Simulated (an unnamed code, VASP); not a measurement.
## Two plane-wave programs on Bi4Te3

```
Bi Te
1.0
     9.65385    0.00000    0.00000
    -4.82693    8.36048    0.00000
     0.00000    0.00000    2.93301
Bi Te
4 3
Direct
  0.54925 0.45075 0.50000
  0.54925 0.09849 0.50000
  0.90151 0.45075 0.50000
  0.33333 0.66667 0.00000
  0.12498 0.87502 0.50000
  0.12498 0.24995 0.50000
  0.75005 0.87502 0.50000
```

Alike in both runs: task relaxation of cell and atoms; functional PBE; k mesh 3 × 3 × 6; occupations gaussian, width 0.1 eV; no spin polarisation.

|  | VASP | unnamed code |
| --- | --- | --- |
| version | VASP 6.6.1 | unnamed code |
| potentials or method | VASP PAW PBE potentials, release 64 (Bi_d, Te) | scalar-relativistic, plane waves, PAW |
| plane-wave cutoff (eV) | 600 | 420 |
| valence electrons in the cell | 78 | 108 |

|  | VASP | unnamed code | unnamed code less VASP |
| --- | --- | --- | --- |
| gap on the k mesh at the Fermi level, each at its own relaxed structure (eV) | none | none | - |
| relaxed volume (Å³/atom) | 32.86 | 32.95 | +0.086 |
| relaxed length of the cell vector where the two differ most in proportion (Å) | 8.954 | 8.967 | +0.0126 |

A gap of «none» marks a metal or a gap that the smearing closes. VASP's potentials hold 78 valence electrons a cell and the unnamed code's 108, so a difference there can come from the potentials and not from the codes.

Neither program's run includes spin-orbit coupling.

Time and hardware:

|  | VASP | unnamed code |
| --- | --- | --- |
| wall time | not given | 238 s |
| run on | 1 core | 1 thread |
| processor | Intel Xeon 8259CL | Intel Xeon at 2.5 GHz (Skylake/Cascade Lake) |
| launch command | `mpirun -np 1 vasp_std > vasp.out` | `dft run input.yaml --threads 1 --pin off --max-ram 2560MiB --backend cpu --events-out ev --progress --plain --runs-dir out` |

Each time is that of a single run on a shared host, so it is rough. The unnamed code's time covers its whole relaxation, of 8 steps. The unnamed code was a development build. These times show the scale of the cost.
